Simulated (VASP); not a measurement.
# Al5Ga3As8 (P1) in VASP: relaxation of volume and atoms at fixed shape with PBEsol

Aim: the relaxation of volume and atoms at fixed shape of Al5Ga3As8 with PBEsol.

All numbers are computed with VASP 6.6.1; they aren't measurements. Logs are shortened: lines on timing, memory, paths and dates and some standing lists are left out, and cuts for length are marked.

## 1. The cell of the first run

The typed cell holds 64 atoms: a = 11.337 Å, b = 11.337 Å, c = 11.337 Å, α = 90.00°, β = 90.00°, γ = 90.00°.

## 2. Relaxation of volume and atoms at fixed shape, PBEsol

INCAR reads:

```
SYSTEM = Al5Ga3As8
PREC = Accurate ; ENCUT = 600
EDIFF = 1E-6 ; ISMEAR = -1
SIGMA = 0.05 ; LREAL = Auto
LASPH = .TRUE. ; NELM = 100
ALGO = Normal ; ISIF = 8
LWAVE = .FALSE. ; LCHARG = .FALSE.
GGA = PS ; IBRION = 2
NSW = 100 ; EDIFFG = -0.03
ISYM = 0 ; LUSENCCL = .FALSE.
```

KPOINTS reads:

```
Automatic mesh
0
Gamma
  1 1 1
  0.25 0.25 0.25
```

POSCAR reads:

```
Al5Ga3As8
1.0
   11.3374820000      0.0000000000      0.0000000000
    0.0000000000     11.3374820000      0.0000000000
    0.0000000000      0.0000000000     11.3374820000
Al Ga As
20 12 32
Direct
    0.0015160000      0.9972440000      0.0009430000
    0.9990910000      0.0015540000      0.5005600000
    0.0015250000      0.5020250000      0.5000430000
    0.4978960000      0.0026130000      0.5043900000
    0.5001060000      0.4990800000      0.9964870000
    0.5002340000      0.5016030000      0.5013060000
    0.2492460000      0.2503780000      0.5002450000
    0.2505840000      0.7454970000      0.4986020000
    0.2527220000      0.0011210000      0.7520240000
    0.2492860000      0.4978240000      0.7464800000
    0.7491580000      0.0042340000      0.2489490000
    0.7510830000      0.9986510000      0.7508690000
    0.7479590000      0.4974320000      0.2489540000
    0.7499320000      0.5006980000      0.7478370000
    0.9994650000      0.2487130000      0.7487290000
    0.0026270000      0.7506970000      0.2502790000
    0.0029000000      0.7502510000      0.7528560000
    0.4993420000      0.2474280000      0.2520310000
    0.5035180000      0.2520840000      0.7500860000
    0.5006640000      0.7508140000      0.2485810000
    0.9991720000      0.4993680000      0.0022410000
    0.4994440000      0.9982330000      0.0000340000
    0.2501200000      0.2492610000      0.9991800000
    0.2501190000      0.7509280000      0.0008020000
    0.7496520000      0.2479890000      0.9978890000
    0.7533050000      0.2512940000      0.5017970000
    0.7488290000      0.7471590000      0.9992090000
    0.7518030000      0.7502980000      0.4976620000
    0.2517620000      0.0011800000      0.2503990000
    0.2503050000      0.4993050000      0.2510940000
    0.0017420000      0.2520780000      0.2525340000
    0.4974180000      0.7525750000      0.7496670000
    0.1231750000      0.1249320000      0.1242760000
    0.1244790000      0.1261560000      0.6231520000
    0.1236430000      0.6238350000      0.1266800000
    0.1233720000      0.6239860000      0.6262050000
    0.6237160000      0.1237330000      0.1246070000
    0.6274590000      0.1254200000      0.6270150000
    0.6266530000      0.6222570000      0.1260690000
    0.6264580000      0.6249450000      0.6262290000
    0.3736200000      0.3749410000      0.1249250000
    0.3732060000      0.3735230000      0.6209760000
    0.3742650000      0.8753880000      0.1225780000
    0.3742890000      0.8761520000      0.6247580000
    0.8751370000      0.3786180000      0.1256600000
    0.8736500000      0.3753200000      0.6263770000
    0.8761430000      0.8750020000      0.1244600000
    0.8760940000      0.8722370000      0.6275950000
    0.3743100000      0.1287850000      0.3727640000
    0.3758440000      0.1230460000      0.8748380000
    0.3740750000      0.6218540000      0.3773160000
    0.3746910000      0.6246360000      0.8729740000
    0.8732330000      0.1248690000      0.3755900000
    0.8754230000      0.1237750000      0.8759350000
    0.8707900000      0.6211140000      0.3756100000
    0.8778280000      0.6242350000      0.8746050000
    0.1234550000      0.3773000000      0.3771210000
    0.1259040000      0.3739390000      0.8729750000
    0.1255480000      0.8748470000      0.3755170000
    0.1232630000      0.8734230000      0.8730630000
    0.6273950000      0.3753060000      0.3772420000
    0.6268090000      0.3769490000      0.8756620000
    0.6230240000      0.8757220000      0.3750250000
    0.6228850000      0.8752480000      0.8742500000
```

Potentials or basis: VASP PAW PBE potentials, release 64 (Al, Ga_d, As).

On the command line:

```sh
> cat potpaw_PBE.64/Al/POTCAR potpaw_PBE.64/Ga_d/POTCAR potpaw_PBE.64/As/POTCAR > POTCAR
> mpirun -np 1 vasp_std > vasp.out
```

OUTCAR:

```text
SYSTEM = Al5Ga3As8
   PREC = Accurate
   ENCUT = 600
   EDIFF = 1E-6
   ISMEAR = -1
   LREAL = Auto
   LASPH = .TRUE.
   NELM = 100
   ISIF = 8
   GGA = PS
   IBRION = 2
   NSW = 100
   EDIFFG = -0.03
   ISYM = 0

 ion  position               nearest neighbor table
   1  0.002  0.997  0.001-  47 2.43  33 2.44  60 2.44  54 2.47
   2  0.999  0.002  0.501-  34 2.44  53 2.45  59 2.48  48 2.48
   3  0.002  0.502  0.500-  57 2.42  36 2.42  55 2.45  46 2.49
   4  0.498  0.003  0.504-  44 2.43  38 2.46  63 2.50  49 2.50
   5  0.500  0.499  0.996-  62 2.42  52 2.45  41 2.48  39 2.48
   6  0.500  0.502  0.501-  51 2.43  40 2.45  42 2.45  61 2.47
[... 56 lines left out ...]
  63  0.623  0.876  0.375-  20 2.45  28 2.47  11 2.49   4 2.50
  64  0.623  0.875  0.874-  22 2.44  32 2.44  12 2.45  27 2.48

IMPORTANT INFORMATION: All symmetrisations will be switched off!
NOSYMM: (Re-)initialisation of all symmetry stuff for point group C_1.

----------------------------------------------------------------------------------------

                                     Primitive cell

  volume of cell :    1457.3029

  direct lattice vectors                    reciprocal lattice vectors
    11.337482000  0.000000000  0.000000000     0.088203007  0.000000000  0.000000000
     0.000000000 11.337482000  0.000000000     0.000000000  0.088203007  0.000000000
     0.000000000  0.000000000 11.337482000     0.000000000  0.000000000  0.088203007

  length of vectors
    11.337482000 11.337482000 11.337482000     0.088203007  0.088203007  0.088203007

  position of ions in fractional coordinates (direct lattice)
     0.001516000  0.997244000  0.000943000
     0.999091000  0.001554000  0.500560000
     0.001525000  0.502025000  0.500043000
     0.497896000  0.002613000  0.504390000
     0.500106000  0.499080000  0.996487000
     0.500234000  0.501603000  0.501306000
[... 56 lines left out ...]
     0.623024000  0.875722000  0.375025000
     0.622885000  0.875248000  0.874250000

  ion indices of the primitive-cell ions
   primitive index   ion index
                 1           1
                 2           2
                 3           3
                 4           4
                 5           5
                 6           6
[... 56 lines left out ...]
                63          63
                64          64

----------------------------------------------------------------------------------------

 KPOINTS: Automatic mesh

Automatic generation of k-mesh.
 Grid dimensions read from file:
 generate k-points for:    1    1    1

 Generating k-lattice:

  Cartesian coordinates                     Fractional coordinates (reciprocal lattice)
     0.088203007  0.000000000  0.000000000     1.000000000  0.000000000  0.000000000
     0.000000000  0.088203007  0.000000000     0.000000000  1.000000000  0.000000000
     0.000000000  0.000000000  0.088203007     0.000000000  0.000000000  1.000000000

  Length of vectors
     0.088203007  0.088203007  0.088203007

  Shift w.r.t. Gamma in fractional coordinates (k-lattice)
     0.250000000  0.250000000  0.250000000

 Subroutine IBZKPT returns following result:
 ===========================================

 Found      4 irreducible k-points:

 Following reciprocal coordinates:
            Coordinates               Weight
  0.250000  0.250000  0.250000      2.000000
 -0.250000  0.250000  0.250000      2.000000
 -0.250000 -0.250000  0.250000      2.000000
  0.250000 -0.250000  0.250000      2.000000
   k-points           NKPTS =      4   k-points in BZ     NKDIM =      4   number of bands    NBANDS=    225
   number of dos      NEDOS =    301   number of ions     NIONS =     64
   total plane-waves  NPLWV = 884736
   dimension x,y,z NGX =    96 NGY =   96 NGZ =   96
   dimension x,y,z NGXF=   192 NGYF=  192 NGZF=  192
   ions per type =              20  12  32
   NGX,Y,Z   is equivalent  to a cutoff of  14.08, 14.08, 14.08 a.u.
   NGXF,Y,Z  is equivalent  to a cutoff of  28.15, 28.15, 28.15 a.u.
 SYSTEM =  Al5Ga3As8
   PREC   = accura    normal or accurate (medium, high low for compatibility)
   ISTART =      0    job   : 0-new  1-cont  2-samecut
   ICHARG =      2    charge: 1-file 2-atom 10-const
   ISPIN  =      1    spin polarized calculation?
   LNONCOLLINEAR =      F non collinear calculations
   LSORBIT =      F    spin-orbit coupling
   LASPH  =      T    aspherical Exc in radial PAW
   ENCUT  =  600.0 eV  44.10 Ry    6.64 a.u.  22.64 22.64 22.64*2*pi/ulx,y,z
   NELM   =    100;   NELMIN=  2; NELMDL= -5     # of ELM steps
   EDIFF  = 0.1E-05   stopping-criterion for ELM
   LREAL  =      T    real-space projection
   EDIFFG = -.3E-01   stopping-criterion for IOM
   NSW    =    100    number of steps for IOM
   IBRION =      2    ionic relax: 0-MD 1-quasi-New 2-CG
   NFREE  =      1    steps in history (QN), initial steepest desc. (CG)
   ISIF   =      8    stress and relaxation
   ISYM   =      0    0-nonsym 1-usesym 2-fastsym
   POTIM  = 0.5000    time-step for ionic-motion
   TEBEG  =    0.0;   TEEND  =   0.0 temperature during run
   PSTRESS=    0.0 pullay stress
   NELECT =     376.0000    total number of electrons
   NUPDOWN=      -1.0000    fix difference up-down
   EMIN   =  10.00;   EMAX   =-10.00  energy-range for DOS
   EFERMI =   0.00;   METHOD = LEGACY
   ISMEAR =    -1;   SIGMA  =   0.05  broadening in eV -4-tet -1-fermi 0-gaus
   EFERMI_NEDOS =   21; number of points for ismear=-14 and -15
   IALGO  =     38    algorithm
   IMIX   =      4    mixing-type and parameters
     AMIX     =   0.40;   BMIX     =  1.00
     AMIX_MAG =   1.60;   BMIX_MAG =  1.00
  volume/ion in A,a.u.               =      22.77       153.66
  Fermi-wavevector in a.u.,A,eV,Ry     =   1.042207  1.969486 14.778598  1.086196
  Thomas-Fermi vector in A             =   2.176862
   LORBIT       =      0    0 simple, 1 ext, 2 COOP (PROOUT), +10 PAW based schemes
   GGA     = PS    functional components
   LHFCALC =     F    Hartree Fock is set to
   AEXX    =    0.0000 exact exchange contribution
   IVDW    =     0    specifies the selected vdW correction
   LEPSILON=     F    determine dielectric tensor
   LRPA    =     F    only Hartree local field effects (RPA)
 conjugate gradient relaxation of ions
 non-spin polarized calculation
  energy-cutoff  :      600.00
  volume of cell :     1457.30
 maximum number of plane-waves:     48632
 NGX is ok and might be reduce to    90

--------------------------------------- Ionic step        1  -------------------------------------------

 number of electron     376.0000005 magnetization

 Free energy of the ion-electron system (eV)
  ---------------------------------------------------
  ext. energy  EPLUGINS =         0.00000000
  ---------------------------------------------------
  free energy    TOTEN  =      -309.83957818 eV

  energy without entropy =     -309.83957806  energy(sigma->0) =     -309.83957812

------------------------ aborting loop because EDIFF is reached ----------------------------------------

  FORCE on cell =-STRESS in cart. coord.  units (eV):
  Direction    XX          YY          ZZ          XY          YZ          ZX
  --------------------------------------------------------------------------------------
  -------------------------------------------------------------------------------------
  Total        3.1918217      2.9720070      2.9604165      0.2364633      1.9866770      0.7013292
  in kB        3.5091293      3.2674623      3.2547195      0.2599707      2.1841779      0.7710502
  external PRESSURE =       3.3437704 kB  Pullay stress =       0.0000000 kB
[... 275 lines left out ...]
  FREE ENERGIE OF THE ION-ELECTRON SYSTEM (eV)
  ---------------------------------------------------
  free  energy   TOTEN  =      -310.1367633185 eV

  energy  without entropy=     -310.1367632021  energy(sigma->0) =     -310.13676326

 E-fermi :   4.4620     XC(G=0):  -9.3844

 val. band max:        3.5595686536   @ k =   0.2500   0.2500   0.2500
 cond. band min:       5.3604312892   @ k =   0.2500  -0.2500   0.2500
 fundamental gap:      1.8008626356
 Fermi energy:         4.4620263377

 k-point     1 :       0.2500    0.2500    0.2500
  band No.  band energies     occupation
      1     -10.8314      2.00000
      2     -10.8292      2.00000
      3     -10.8259      2.00000
      4     -10.8209      2.00000
      5     -10.8165      2.00000
      6     -10.8120      2.00000
[... 801 lines left out ...]
    199       6.2464      0.00000
    200       6.2690      0.00000
 [bands above 200 left out]

[... ionic steps 4 to 8 ...]

--------------------------------------- Ionic step        9  -------------------------------------------

 number of electron     376.0000021 magnetization

------------------------ aborting loop because EDIFF is reached ----------------------------------------
[... 191 lines left out ...]
--------------------------------------- Ionic step       11  -------------------------------------------

 number of electron     376.0000019 magnetization

 Free energy of the ion-electron system (eV)
  ---------------------------------------------------
  ext. energy  EPLUGINS =         0.00000000
  ---------------------------------------------------
  free energy    TOTEN  =      -310.18393979 eV

  energy without entropy =     -310.18393968  energy(sigma->0) =     -310.18393973

 E-fermi :   4.4412     XC(G=0):  -9.3746

 val. band max:        3.5382291795   @ k =   0.2500  -0.2500   0.2500
 cond. band min:       5.3400699704   @ k =   0.2500  -0.2500   0.2500
 fundamental gap:      1.8018407909
 Fermi energy:         4.4411592449

 k-point     1 :       0.2500    0.2500    0.2500
  band No.  band energies     occupation
      1     -10.8513      2.00000
      2     -10.8470      2.00000
      3     -10.8442      2.00000
      4     -10.8415      2.00000
      5     -10.8358      2.00000
      6     -10.8297      2.00000
[... 801 lines left out ...]
    199       6.2200      0.00000
    200       6.2454      0.00000
 [bands above 200 left out]

------------------------ aborting loop because EDIFF is reached ----------------------------------------

  FORCE on cell =-STRESS in cart. coord.  units (eV):
  Direction    XX          YY          ZZ          XY          YZ          ZX
  --------------------------------------------------------------------------------------
  -------------------------------------------------------------------------------------
  Total        0.1547619      0.1294947      0.0981369     -0.0125045     -0.0222632      0.0073031
  in kB        0.1695476      0.1418664      0.1075127     -0.0136991     -0.0243902      0.0080009
  external PRESSURE =       0.1396423 kB  Pullay stress =       0.0000000 kB
[... 79 lines left out ...]
  FREE ENERGIE OF THE ION-ELECTRON SYSTEM (eV)
  ---------------------------------------------------
  free  energy   TOTEN  =      -310.1839397863 eV

  energy  without entropy=     -310.1839396803  energy(sigma->0) =     -310.18393973

 reached required accuracy - stopping structural energy minimisation
```

Run time: 26 min. Hardware: 1 × NVIDIA H100 80GB with 1 thread of AMD EPYC 7R13 (Zen 3), shared host; peak memory 2.8 GiB.

Results:

| Quantity | Value |
| --- | --- |
| Free energy | -310.1839 eV |
| Relaxed volume | 22.85 Å³/atom |
| Relaxed cell | a = 11.351 Å, b = 11.351 Å, c = 11.351 Å, α = 90.00°, β = 90.00°, γ = 90.00° |
| Space group after relaxing (to 0.1 Å) | P1 (No. 1) |
| Energy gained by relaxing | 5.4 meV/atom |
| Ionic steps | 11 |
| Pressure after relaxing | 0.0 GPa |
| Largest force after relaxing | 0.029 eV/Å |
| Band gap on the k mesh | 1.80 eV |

Forces on the atoms (eV/Å):
```
Al   0.004  0.007 -0.022
Al   0.006  0.004  0.003
Al   0.013 -0.013  0.005
Al  -0.008 -0.011 -0.008
Al   0.007  0.001  0.012
Al  -0.001 -0.015 -0.016
Al   0.011 -0.002  0.007
Al  -0.001  0.003  0.014
Al  -0.003 -0.003  0.002
Al  -0.003  0.018  0.003
Al   0.002  0.004 -0.005
Al  -0.003  0.006 -0.002
Al   0.006  0.004  0.017
Al   0.006 -0.009 -0.002
Al   0.001  0.001 -0.008
Al  -0.004 -0.006  0.004
Al   0.000  0.004 -0.002
Al  -0.003 -0.005  0.008
Al  -0.018 -0.009 -0.003
Al  -0.010 -0.009 -0.003
Ga  -0.005  0.005 -0.010
Ga   0.006  0.005  0.004
Ga   0.005  0.007  0.008
Ga   0.003  0.017 -0.006
Ga   0.000  0.003  0.014
Ga  -0.015  0.015 -0.012
Ga   0.004  0.011 -0.009
Ga   0.005 -0.013  0.026
Ga   0.003 -0.002 -0.002
Ga  -0.003 -0.005  0.002
Ga   0.002  0.000 -0.004
Ga   0.012 -0.002  0.004
As  -0.002 -0.009  0.001
As   0.008  0.011  0.007
As   0.001  0.003 -0.009
As  -0.012  0.000 -0.010
As   0.001 -0.003 -0.007
As  -0.008  0.011 -0.010
As   0.011  0.003  0.003
As   0.001 -0.024  0.009
As   0.004  0.004  0.017
As  -0.011 -0.004  0.001
As   0.006  0.006 -0.006
As   0.003 -0.012  0.010
As  -0.005 -0.004  0.004
As  -0.005  0.003 -0.016
As   0.005  0.001 -0.012
As   0.007  0.003  0.010
As   0.003  0.008  0.001
As  -0.002 -0.015 -0.003
As  -0.011  0.004  0.006
As   0.004  0.008  0.012
As   0.002  0.015  0.001
As  -0.007  0.014 -0.006
As   0.024 -0.010  0.003
As  -0.008  0.005 -0.013
As   0.001 -0.004  0.008
As  -0.010  0.008 -0.005
As   0.001 -0.008  0.003
As  -0.018 -0.018 -0.007
As   0.004  0.001 -0.001
As  -0.006 -0.009 -0.007
As   0.005 -0.011 -0.006
As  -0.002  0.009  0.003
```

Step by step:
| step | energy change (eV) | largest force (eV/Å) | pressure (GPa) | volume (Å³) |
| --- | --- | --- | --- | --- |
| 1 | 0.0000 | 0.7236 | 0.33 | 1457.30 |
| 2 | -0.2882 | 0.2436 | -0.22 | 1467.35 |
| 3 | -0.2972 | 0.1615 | -0.32 | 1469.48 |
| 4 | -0.3229 | 0.1026 | 0.12 | 1460.32 |
| 5 | -0.3233 | 0.0986 | 0.19 | 1458.95 |
| 6 | -0.3348 | 0.0617 | 0.05 | 1461.71 |
| 7 | -0.3367 | 0.0816 | -0.03 | 1463.44 |
| 8 | -0.3410 | 0.0427 | -0.02 | 1463.16 |
| 9 | -0.3423 | 0.0478 | -0.01 | 1462.93 |
| 10 | -0.3423 | 0.0544 | -0.01 | 1462.89 |
| 11 | -0.3444 | 0.0293 | 0.01 | 1462.46 |

Final structure:
```cif
data_structure
_symmetry_space_group_name_H-M 'P 1'
_symmetry_Int_Tables_number 1
_cell_length_a 11.3508
_cell_length_b 11.3508
_cell_length_c 11.3508
_cell_angle_alpha 90.000
_cell_angle_beta 90.000
_cell_angle_gamma 90.000
_cell_volume 1462.46
loop_
_atom_site_label
_atom_site_type_symbol
_atom_site_fract_x
_atom_site_fract_y
_atom_site_fract_z
_atom_site_occupancy
Al1 Al 0.99997 0.99925 0.00113 1
Al2 Al 0.00000 0.99978 0.49994 1
Al3 Al 0.99911 0.50069 0.49984 1
Al4 Al 0.50016 0.00067 0.50053 1
Al5 Al 0.49958 0.50018 0.99947 1
Al6 Al 0.50043 0.50027 0.50036 1
Al7 Al 0.24957 0.24994 0.49952 1
Al8 Al 0.25025 0.74960 0.49944 1
Al9 Al 0.25038 0.00014 0.75046 1
Al10 Al 0.25000 0.49919 0.74966 1
Al11 Al 0.74975 0.00025 0.24970 1
Al12 Al 0.75021 0.99908 0.75026 1
Al13 Al 0.74961 0.49940 0.24974 1
Al14 Al 0.75016 0.50084 0.75028 1
Al15 Al 0.99975 0.24955 0.75063 1
Al16 Al 0.99979 0.74998 0.25009 1
Al17 Al 0.00062 0.74980 0.75066 1
Al18 Al 0.49981 0.24998 0.24984 1
Al19 Al 0.50120 0.25037 0.75044 1
Al20 Al 0.50022 0.75021 0.25007 1
Ga1 Ga 0.00077 0.49899 0.00075 1
Ga2 Ga 0.49957 0.99941 0.99992 1
Ga3 Ga 0.24998 0.24935 0.00047 1
Ga4 Ga 0.25010 0.74916 0.00010 1
Ga5 Ga 0.75038 0.24941 0.99973 1
Ga6 Ga 0.75100 0.24960 0.50048 1
Ga7 Ga 0.74970 0.74897 0.00013 1
Ga8 Ga 0.74937 0.75072 0.49942 1
Ga9 Ga 0.25000 0.00013 0.24958 1
Ga10 Ga 0.25002 0.49952 0.24940 1
Ga11 Ga 0.00033 0.25032 0.25022 1
Ga12 Ga 0.49931 0.75057 0.75001 1
As1 As 0.12489 0.12506 0.12557 1
As2 As 0.12479 0.12479 0.62518 1
As3 As 0.12503 0.62456 0.12536 1
As4 As 0.12513 0.62473 0.62504 1
As5 As 0.62461 0.12494 0.12455 1
As6 As 0.62575 0.12477 0.62559 1
As7 As 0.62441 0.62456 0.12500 1
As8 As 0.62493 0.62618 0.62519 1
As9 As 0.37482 0.37491 0.12459 1
As10 As 0.37557 0.37452 0.62489 1
As11 As 0.37462 0.87476 0.12500 1
As12 As 0.37487 0.87537 0.62474 1
As13 As 0.87524 0.37439 0.12498 1
As14 As 0.87521 0.37519 0.62560 1
As15 As 0.87435 0.87444 0.12530 1
As16 As 0.87516 0.87426 0.62492 1
As17 As 0.37485 0.12471 0.37474 1
As18 As 0.37562 0.12525 0.87510 1
As19 As 0.37534 0.62441 0.37446 1
As20 As 0.37472 0.62482 0.87419 1
As21 As 0.87531 0.12489 0.37478 1
As22 As 0.87530 0.12393 0.87544 1
As23 As 0.87398 0.62520 0.37469 1
As24 As 0.87594 0.62456 0.87588 1
As25 As 0.12460 0.37576 0.37485 1
As26 As 0.12532 0.37437 0.87535 1
As27 As 0.12517 0.87513 0.37461 1
As28 As 0.12556 0.87526 0.87563 1
As29 As 0.62525 0.37437 0.37557 1
As30 As 0.62569 0.37552 0.87536 1
As31 As 0.62454 0.87594 0.37509 1
As32 As 0.62470 0.87423 0.87525 1
```

Caveat: the PAW data sets were made with another functional, which shifts forces and pressure a little; a shifted mesh leaves out Γ, where band edges can lie. A k mesh can miss the band edges.
